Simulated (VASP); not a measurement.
# AlGa2As3 (P3m1) in VASP: further runs

Runs on AlGa2As3. Level: PBE. Tasks: single point, relaxation of cell and atoms.

Program: VASP 6.6.1. These are calculated values, not measurements. Logs are shortened: lines on timing, memory, paths and dates and some standing lists are left out, and cuts for length are marked.

**1. The cell of the first run**

The structure is trigonal, space group P3m1 (No. 156). Conventional cell: a = 4.059 Å, b = 4.059 Å, c = 9.940 Å, α = 90.00°, β = 90.00°, γ = 120.00°. Al (site symmetry 3m) has 4 As at 2.48 Å within 3.3 Å. Within 3.3 Å of As (site symmetry 3m) lie 4 Ga at 2.48 to 2.49 Å. Within 3.3 Å of As (site symmetry 3m) lie 3 Al at 2.48 Å and 1 Ga at 2.49 Å. Within 3.3 Å of As (site symmetry 3m) lie 1 Al at 2.48 Å and 3 Ga at 2.49 Å. Ga (site symmetry 3m) has 4 As at 2.49 Å within 3.3 Å. Ga (site symmetry 3m) has 4 As at 2.48 to 2.49 Å within 3.3 Å.

**2. Single point, PBE**

Contents of INCAR:

```
  PREC = Accurate
  ENCUT = 520
  EDIFF = 1E-7
  ISMEAR = 0
  SIGMA = 0.1
  LREAL = F
  LASPH = T
  NELM = 100
  ALGO = Normal
  ISIF = 2
  LWAVE = F
  LCHARG = T
  GGA = PE
  LELF = T
  LVHAR = T
  NBANDS = 31
```

Contents of KPOINTS:

```
regular mesh
0
Gamma
  12 12 4
```

Contents of POSCAR:

```
AlGa2As3
1.0
    4.0591609511      0.0000000000      0.0000000000
   -2.0295804756      3.5153365017      0.0000000000
    0.0000000000      0.0000000000      9.9396551675
Al As Ga
1 3 2
Direct
    0.0000000000      0.0000000000      0.0005064830
    0.6666666667      0.3333333333      0.4166841668
    0.3333333333      0.6666666667      0.0823535793
    0.0000000000      0.0000000000      0.7507333867
    0.3333333333      0.6666666667      0.3330951111
    0.6666666667      0.3333333333      0.6666272730
```

Potentials or basis: VASP PAW PBE potentials, release 64 (Al, As, Ga_d).

Command:

```
cat potpaw_PBE.64/Al/POTCAR potpaw_PBE.64/As/POTCAR potpaw_PBE.64/Ga_d/POTCAR > POTCAR
mpirun -np 1 vasp_std > vasp.out
```

OUTCAR:

```text
PREC = Accurate
   ENCUT = 520
   EDIFF = 1E-7
   ISMEAR = 0
   LREAL = F
   LASPH = T
   NELM = 100
   ISIF = 2
   GGA = PE

 ion  position               nearest neighbor table
   1  0.000  0.000  0.001-   3 2.48   3 2.48   3 2.48   4 2.48
   2  0.667  0.333  0.417-   6 2.48   5 2.49   5 2.49   5 2.49
   3  0.333  0.667  0.082-   1 2.48   1 2.48   1 2.48   5 2.49
   4  0.000  0.000  0.751-   1 2.48   6 2.49   6 2.49   6 2.49
   5  0.333  0.667  0.333-   2 2.49   2 2.49   2 2.49   3 2.49
   6  0.667  0.333  0.667-   2 2.48   4 2.49   4 2.49   4 2.49

  LATTYP: Found a hexagonal cell.
 ALAT       =     4.0591609511
 C/A-ratio  =     2.4486969813

  Lattice vectors:

 A1 = (   4.0591609511,   0.0000000000,   0.0000000000)
 A2 = (  -2.0295804756,   3.5153365017,   0.0000000000)
 A3 = (   0.0000000000,   0.0000000000,   9.9396551675)

Analysis of symmetry for initial positions (statically):
=====================================================================
 Subroutine PRICEL returns:
 Original cell was already a primitive cell.

 Routine SETGRP: Setting up the symmetry group for a
 hexagonal supercell.

 Subroutine GETGRP returns: Found  6 space group operations
 (whereof  6 operations were pure point group operations)
 out of a pool of 24 trial point group operations.

The static configuration has the point symmetry C_3v.

Analysis of symmetry for dynamics (positions and initial velocities):
=====================================================================
 Subroutine PRICEL returns:
 Original cell was already a primitive cell.

 Routine SETGRP: Setting up the symmetry group for a
 hexagonal supercell.

 Subroutine GETGRP returns: Found  6 space group operations
 (whereof  6 operations were pure point group operations)
 out of a pool of 24 trial point group operations.

The dynamic configuration has the point symmetry C_3v.

 Subroutine INISYM returns: Found  6 space group operations
 (whereof  6 operations are pure point group operations),
 and found     1 'primitive' translations

----------------------------------------------------------------------------------------

                                     Primitive cell

  volume of cell :     141.8321

  direct lattice vectors                    reciprocal lattice vectors
     4.059160951  0.000000000  0.000000000     0.246356331  0.142233894  0.000000000
    -2.029580476  3.515336502  0.000000000     0.000000000  0.284467788  0.000000000
     0.000000000  0.000000000  9.939655167     0.000000000  0.000000000  0.100607112

  length of vectors
     4.059160951  4.059160951  9.939655167     0.284467788  0.284467788  0.100607112

  position of ions in fractional coordinates (direct lattice)
     0.000000000  0.000000000  0.000506483
     0.666666667  0.333333333  0.416684167
     0.333333333  0.666666667  0.082353579
     0.000000000  0.000000000  0.750733387
     0.333333333  0.666666667  0.333095111
     0.666666667  0.333333333  0.666627273

  ion indices of the primitive-cell ions
   primitive index   ion index
                 1           1
                 2           2
                 3           3
                 4           4
                 5           5
                 6           6

----------------------------------------------------------------------------------------

 KPOINTS: regular mesh

Automatic generation of k-mesh.
 Grid dimensions read from file:
 generate k-points for:   12   12    4

 Generating k-lattice:

  Cartesian coordinates                     Fractional coordinates (reciprocal lattice)
     0.020529694  0.011852825  0.000000000     0.083333333  0.000000000  0.000000000
     0.000000000  0.023705649  0.000000000     0.000000000  0.083333333  0.000000000
     0.000000000  0.000000000  0.025151778     0.000000000  0.000000000  0.250000000

  Length of vectors
     0.023705649  0.023705649  0.025151778

  Shift w.r.t. Gamma in fractional coordinates (k-lattice)
     0.000000000  0.000000000  0.000000000

 Subroutine IBZKPT returns following result:
 ===========================================

 Found     69 irreducible k-points:

 Following reciprocal coordinates:
            Coordinates               Weight
  0.000000  0.000000  0.000000      1.000000
  0.083333  0.000000  0.000000      6.000000
  0.166667 -0.000000  0.000000      6.000000
  0.250000  0.000000  0.000000      6.000000
  0.333333  0.000000  0.000000      6.000000
  0.416667 -0.000000  0.000000      6.000000
[... 16 lines left out ...]
  0.166667 -0.000000  0.250000      6.000000
  0.000000  0.166667  0.250000      6.000000
 [... further k-points ...]
   k-points           NKPTS =     69   k-points in BZ     NKDIM =     69   number of bands    NBANDS=     31
   number of dos      NEDOS =    301   number of ions     NIONS =      6
   total plane-waves  NPLWV =  72000
   dimension x,y,z NGX =    30 NGY =   30 NGZ =   80
   dimension x,y,z NGXF=    60 NGYF=   60 NGZF=  160
   ions per type =               1   3   2
   NGX,Y,Z   is equivalent  to a cutoff of  12.29, 12.29, 13.38 a.u.
   NGXF,Y,Z  is equivalent  to a cutoff of  24.57, 24.57, 26.76 a.u.
 SYSTEM =  unknown system
   PREC   = accura    normal or accurate (medium, high low for compatibility)
   ISTART =      0    job   : 0-new  1-cont  2-samecut
   ICHARG =      2    charge: 1-file 2-atom 10-const
   ISPIN  =      1    spin polarized calculation?
   LNONCOLLINEAR =      F non collinear calculations
   LSORBIT =      F    spin-orbit coupling
   LASPH  =      T    aspherical Exc in radial PAW
   ENCUT  =  520.0 eV  38.22 Ry    6.18 a.u.   7.55  7.55 18.48*2*pi/ulx,y,z
   NELM   =    100;   NELMIN=  2; NELMDL= -5     # of ELM steps
   EDIFF  = 0.1E-06   stopping-criterion for ELM
   LREAL  =      F    real-space projection
   EDIFFG = 0.1E-05   stopping-criterion for IOM
   NSW    =      0    number of steps for IOM
   IBRION =     -1    ionic relax: 0-MD 1-quasi-New 2-CG
   NFREE  =      0    steps in history (QN), initial steepest desc. (CG)
   ISIF   =      2    stress and relaxation
   ISYM   =      2    0-nonsym 1-usesym 2-fastsym
   POTIM  = 0.5000    time-step for ionic-motion
   TEBEG  =    0.0;   TEEND  =   0.0 temperature during run
   PSTRESS=    0.0 pullay stress
   NELECT =      44.0000    total number of electrons
   NUPDOWN=      -1.0000    fix difference up-down
   EMIN   =  10.00;   EMAX   =-10.00  energy-range for DOS
   EFERMI =   0.00;   METHOD = LEGACY
   ISMEAR =     0;   SIGMA  =   0.10  broadening in eV -4-tet -1-fermi 0-gaus
   EFERMI_NEDOS =   21; number of points for ismear=-14 and -15
   IALGO  =     38    algorithm
   IMIX   =      4    mixing-type and parameters
     AMIX     =   0.40;   BMIX     =  1.00
     AMIX_MAG =   1.60;   BMIX_MAG =  1.00
  volume/ion in A,a.u.               =      23.64       159.52
  Fermi-wavevector in a.u.,A,eV,Ry     =   1.108241  2.094272 16.710651  1.228198
  Thomas-Fermi vector in A             =   2.244766
   LORBIT       =      0    0 simple, 1 ext, 2 COOP (PROOUT), +10 PAW based schemes
   GGA     = PE    functional components
   LHFCALC =     F    Hartree Fock is set to
   AEXX    =    0.0000 exact exchange contribution
   IVDW    =     0    specifies the selected vdW correction
   LEPSILON=     F    determine dielectric tensor
   LRPA    =     F    only Hartree local field effects (RPA)
 non-spin polarized calculation
 Gauss-broadening in eV      SIGMA  =   0.10
  energy-cutoff  :      520.00
  volume of cell :      141.83
 maximum number of plane-waves:      3850
   NGX = 15   NGY = 15   NGZ = 37

 number of electron      43.9999984 magnetization

 Free energy of the ion-electron system (eV)
  ---------------------------------------------------
  ext. energy  EPLUGINS =         0.00000000
  ---------------------------------------------------
  free energy    TOTEN  =       -25.93008534 eV

  energy without entropy =      -25.93008510  energy(sigma->0) =      -25.93008522

 E-fermi :   3.8141     XC(G=0):  -9.2176

 val. band max:        3.5399197874   @ k =   0.0000   0.0000   0.0000
 cond. band min:       4.0738874392   @ k =   0.0000   0.0000   0.0000
 fundamental gap:      0.5339676518
 Fermi energy:         3.8141340599

 k-point     1 :       0.0000    0.0000    0.0000
  band No.  band energies     occupation
      1     -11.1247      2.00000
      2     -11.0906      2.00000
      3     -11.0715      2.00000
      4     -11.0715      2.00000
      5     -11.0601      2.00000
      6     -11.0601      2.00000
[... 23 lines left out ...]
     30       8.1236      0.00000
     31       8.3251      0.00000

 k-point     2 :       0.0833    0.0000    0.0000
  band No.  band energies     occupation
      1     -11.1263      2.00000
      2     -11.0914      2.00000
      3     -11.0734      2.00000
      4     -11.0700      2.00000
      5     -11.0595      2.00000
      6     -11.0584      2.00000
[... 23 lines left out ...]
     30       8.2204      0.00000
     31       8.2782      0.00000

 k-point     3 :       0.1667   -0.0000    0.0000
  band No.  band energies     occupation
      1     -11.1313      2.00000
      2     -11.0951      2.00000
      3     -11.0772      2.00000
      4     -11.0660      2.00000
      5     -11.0568      2.00000
      6     -11.0539      2.00000
[... 23 lines left out ...]
     30       8.3438      0.00000
     31       8.6484      0.00000

 k-point     4 :       0.2500    0.0000    0.0000
  band No.  band energies     occupation
      1     -11.1396      2.00000
      2     -11.1039      2.00000
      3     -11.0778      2.00000
      4     -11.0610      2.00000
      5     -11.0523      2.00000
      6     -11.0480      2.00000
[... 635 lines left out ...]
     30       8.1081      0.00000
     31       8.2812      0.00000

 k-point    23 :       0.1667   -0.0000    0.2500
  band No.  band energies     occupation
      1     -11.1311      2.00000
      2     -11.0957      2.00000
      3     -11.0767      2.00000
      4     -11.0660      2.00000
      5     -11.0568      2.00000
      6     -11.0539      2.00000
[... 23 lines left out ...]
     30       8.6198      0.00000
     31       8.6252      0.00000

 k-point    24 :       0.0000    0.1667    0.2500
  band No.  band energies     occupation
      1     -11.1312      2.00000
      2     -11.0955      2.00000
      3     -11.0770      2.00000
      4     -11.0660      2.00000
      5     -11.0568      2.00000
      6     -11.0539      2.00000
[... 23 lines left out ...]
     30       8.4468      0.00000
     31       8.8561      0.00000

 [... further k-points ...]

------------------------ aborting loop because EDIFF is reached ----------------------------------------

  FORCE on cell =-STRESS in cart. coord.  units (eV):
  Direction    XX          YY          ZZ          XY          YZ          ZX
  --------------------------------------------------------------------------------------
  -------------------------------------------------------------------------------------
  Total        0.1447851      0.1447851      0.1509451     -0.0000000      0.0000000     -0.0000000
  in kB        1.6355353      1.6355353      1.7051206     -0.0000000      0.0000000     -0.0000000
  external PRESSURE =       1.6587304 kB  Pullay stress =       0.0000000 kB

 VOLUME and BASIS-vectors are now :
 -----------------------------------------------------------------------------
  energy-cutoff  :      520.00
  volume of cell :      141.83
      direct lattice vectors                 reciprocal lattice vectors
     4.059160951  0.000000000  0.000000000     0.246356331  0.142233894  0.000000000
    -2.029580476  3.515336502  0.000000000     0.000000000  0.284467788  0.000000000
     0.000000000  0.000000000  9.939655167     0.000000000  0.000000000  0.100607112

 POSITION                                       TOTAL-FORCE (eV/Angst)
 -----------------------------------------------------------------------------------
      0.00000      0.00000      0.00503        -0.000000      0.000000     -0.001322
      2.02958      1.17178      4.14170         0.000000     -0.000000     -0.001218
     -0.00000      2.34356      0.81857        -0.000000      0.000000     -0.003949
      0.00000      0.00000      7.46203        -0.000000      0.000000      0.002888
     -0.00000      2.34356      3.31085         0.000000     -0.000000      0.003569
      2.02958      1.17178      6.62605         0.000000     -0.000000      0.000032
 -----------------------------------------------------------------------------------
    total drift:                                0.000004     -0.000001     -0.000200

  FREE ENERGIE OF THE ION-ELECTRON SYSTEM (eV)
  ---------------------------------------------------
  free  energy   TOTEN  =       -25.9300853380 eV

  energy  without entropy=      -25.9300851003  energy(sigma->0) =      -25.93008522
```

Run time: 3.8 min. Hardware: 1 thread of Intel Xeon 6975P-C (Granite Rapids), shared host; peak memory 0.43 GiB.

Results:

```
Free energy            : -25.9301 eV
Pressure               : 0.2 GPa
Largest force          : 0.004 eV/Å
Band gap on the k mesh : 0.53 eV, direct
```

Forces in eV/Å, atoms in the order of the input:
```
Al   0.000  0.000 -0.001
As   0.000  0.000 -0.001
As   0.000  0.000 -0.004
As   0.000  0.000  0.003
Ga   0.000  0.000  0.004
Ga   0.000  0.000  0.000
```

**3. Relaxation of cell and atoms, PBE**

Contents of INCAR:

```
SYSTEM = AlGa2As3
  PREC = Accurate
  ENCUT = 600
  EDIFF = 1E-6
  ISMEAR = 0
  SIGMA = 0.1
  LREAL = .False.
  LASPH = .True.
  NELM = 100
  ALGO = Normal
  ISIF = 3
  LWAVE = .False.
  LCHARG = .False.
  GGA = PE
  IBRION = 2
  NSW = 65
  EDIFFG = -0.01
```

Contents of KPOINTS:

```
regular mesh
0
Gamma
  12 12 4
  0 0 0
```

Contents of POSCAR:

```
AlGa2As3
1.0
    4.0583858234      0.0000000000      0.0000000000
   -2.0291929117      3.5146652214      0.0000000000
    0.0000000000      0.0000000000      9.9409744466
Al As Ga
1 3 2
Direct
    0.0000000000      0.0000000000      0.0000000000
    0.6666666667      0.3333333333      0.4166666667
    0.3333333333      0.6666666667      0.0833333333
    0.0000000000      0.0000000000      0.7500000000
    0.3333333333      0.6666666667      0.3333333333
    0.6666666667      0.3333333333      0.6666666667
```

Potentials or basis: VASP PAW PBE potentials, release 64 (Al, As, Ga_d).

Command:

```
cat potpaw_PBE.64/Al/POTCAR potpaw_PBE.64/As/POTCAR potpaw_PBE.64/Ga_d/POTCAR > POTCAR
mpirun -np 1 vasp_std > vasp.out
```

Run time: 12 min. Hardware: 1 thread of Intel Xeon 6975P-C (Granite Rapids), shared host; peak memory 0.49 GiB.

The run converged. Its results:

```
Free energy                            : -25.9300 eV
Relaxed volume                         : 23.70 Å³/atom
Relaxed cell                           : a = 4.063 Å, b = 4.063 Å, c = 9.949 Å, α = 90.00°, β = 90.00°, γ = 120.00°
Space group after relaxing (to 0.05 Å) : P3m1 (No. 156)
Energy gained by relaxing              : 0.2 meV/atom
Ionic steps                            : 11
Pressure after relaxing                : 0.0 GPa
Largest force after relaxing           : 0.006 eV/Å
Band gap on the k mesh                 : 0.52 eV, direct
```

Forces in eV/Å, atoms in the order of the input:
```
Al   0.000  0.000 -0.001
As   0.000  0.000  0.000
As   0.000  0.000  0.003
As   0.000  0.000  0.002
Ga   0.000  0.000 -0.006
Ga   0.000  0.000  0.003
```

Step by step:
| step | energy change (eV) | largest force (eV/Å) | pressure (GPa) | volume (Å³) |
| --- | --- | --- | --- | --- |
| 1 | 0.0000 | 0.1140 | 0.17 | 141.80 |
| 2 | -0.0009 | 0.0384 | -0.04 | 142.31 |
| 3 | -0.0009 | 0.0285 | -0.13 | 142.41 |
| 4 | -0.0009 | 0.0316 | -0.05 | 142.36 |
| 5 | -0.0009 | 0.0301 | -0.09 | 142.38 |
| 6 | -0.0009 | 0.0309 | -0.06 | 142.37 |
| 7 | -0.0010 | 0.0170 | 0.01 | 142.21 |
| 8 | -0.0010 | 0.0179 | -0.01 | 142.19 |
| 9 | -0.0011 | 0.0214 | 0.02 | 142.15 |
| 10 | -0.0011 | 0.0102 | -0.02 | 142.18 |
| 11 | -0.0011 | 0.0063 | -0.02 | 142.20 |

Final structure:
```yaml
crystal:
  lattice:
    - [4.06261, 0.00000, 0.00000]
    - [-2.03130, 3.51832, 0.00000]
    - [0.00000, 0.00000, 9.94861]
  atoms:
    - { symbol: Al, position: [0.00000, 0.00000, 0.00049] }
    - { symbol: As, position: [0.66667, 0.33333, 0.41669] }
    - { symbol: As, position: [0.33333, 0.66667, 0.08232] }
    - { symbol: As, position: [0.00000, 0.00000, 0.75073] }
    - { symbol: Ga, position: [0.33333, 0.66667, 0.33318] }
    - { symbol: Ga, position: [0.66667, 0.33333, 0.66659] }
```

Levels at points of the mesh, in eV from the valence-band top:
| k point | band 20 | band 21 | band 22 | band 23 | band 24 | band 25 |
| --- | --- | --- | --- | --- | --- | --- |
| (0.00, 0.00, 0.00) | -0.03 | 0.00 | 0.00 | 0.52 | 1.21 | 1.84 |
| (0.50, 0.00, 0.00) | -2.28 | -1.48 | -1.41 | 1.50 | 1.80 | 2.33 |
| (0.00, 0.00, 0.50) | -0.43 | -0.23 | -0.23 | 1.10 | 1.55 | 2.18 |
| (0.50, 0.00, 0.50) | -2.09 | -0.99 | -0.99 | 1.16 | 1.89 | 2.05 |

As with any semilocal functional, this PBE gap is likely too small.
